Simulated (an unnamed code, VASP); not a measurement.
One calculation of Ti3Al4Ni, two programs

```
Ti Al Ni
1.0
     6.27637    0.00000    0.00000
     0.00000    6.27637    0.00000
     0.00000    0.00000    3.09174
Ti Al Ni
3 4 1
Direct
  0.50000 0.00000 0.50000
  0.50000 0.50000 0.50000
  0.00000 0.50000 0.50000
  0.22348 0.77652 0.00000
  0.22348 0.22348 0.00000
  0.77652 0.77652 0.00000
  0.77652 0.22348 0.00000
  0.00000 0.00000 0.50000
```

Alike in both runs: functional PBE; k mesh 6 × 6 × 12; occupations gaussian, width 0.1 eV; no spin polarisation.

The unnamed code relaxed the structure, and its values are those at the end. VASP's run is a single point on that final structure, the one shown.

```csv
,VASP,unnamed code
version,VASP 6.6.1,unnamed code
potentials or method,"VASP PAW PBE potentials, release 64 (Ti_sv, Al, Ni)","scalar-relativistic, plane waves, PAW"
plane-wave cutoff (eV),550,420
valence electrons in the cell,58,66
```

```tsv
	VASP	unnamed code	unnamed code less VASP
gap on the k mesh at the Fermi level (eV)	none	none	-
pressure (GPa)	0.0	0.0	+0.01
```

A gap of «none» marks a metal or a gap that the smearing closes. VASP's potentials hold 58 valence electrons a cell and the unnamed code's 66, so a difference there can come from the potentials and not from the codes.

Cost of the runs:

- unnamed code: 19 s of wall time on 4 threads of an Arm Neoverse V1, started by `dft run input.yaml --threads 4 --pin off --max-ram 8192MiB --backend cpu --events-out ev --progress --plain --runs-dir out`.

Each time is that of a single run on a host shared with other jobs, which can slow it. The unnamed code's time covers its whole relaxation, of 2 steps. The unnamed code was a development build. These times show the scale of the cost.
